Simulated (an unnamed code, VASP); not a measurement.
**Two plane-wave programs on PtSeO**

```
Pt O Se
1.0
     3.90734    0.00000    0.00000
    -1.95367    3.38385    0.00000
     0.00000    0.00000   29.70598
Pt O Se
1 1 1
Direct
  0.33333 0.66667 0.30178
  0.66667 0.33333 0.33402
  0.66667 0.33333 0.27311
```

Alike in both runs: task single point; functional LDA; k mesh 12 × 12 × 1; no spin polarisation.

```csv
,VASP,unnamed code
version,VASP 6.6.1,unnamed code
potentials or method,"VASP PAW LDA potentials, release 64 (Pt, O, Se)","plane waves, PAW"
plane-wave cutoff (eV),520,420
occupations,"gaussian, width 0.01 eV",fixed
valence electrons in the cell,22,40
```

The unnamed code gave:

```
gap on the k mesh at the Fermi level (eV) : 1.30
rms of the force components (eV/Å)        : 0.175
```

Which values does VASP return?

gap on the k mesh at the Fermi level (eV): 1.28; rms of the force components (eV/Å): 0.081.

LDA's correlation is that of Perdew and Zunger in VASP and of Perdew and Wang (1992) in the unnamed code. Atom by atom the forces differ by 0.095 eV/Å (rms over components). VASP's potentials hold 22 valence electrons a cell and the unnamed code's 40, so a difference there can come from the potentials and not from the codes. The unnamed code's warnings: xc potential rough in thin density.

Spin-orbit coupling is off throughout.

How long it took:

|  | VASP | unnamed code |
| --- | --- | --- |
| wall time | not given | 11 s |
| run on | 1 core | 2 threads |
| processor | Intel Xeon 6975P-C (Granite Rapids) | AMD EPYC 7R13 (Zen 3) |
| launch command | `mpirun -np 1 vasp_std > vasp.out` | `dft run input.yaml --threads 2 --pin off --max-ram 20275MiB --backend cpu --events-out ev --progress --plain --runs-dir out` |

Each time is that of a single run on a host shared with other jobs, which can slow it. A time includes anything else that the run computed. The unnamed code was a development build. These times show the scale of the cost.
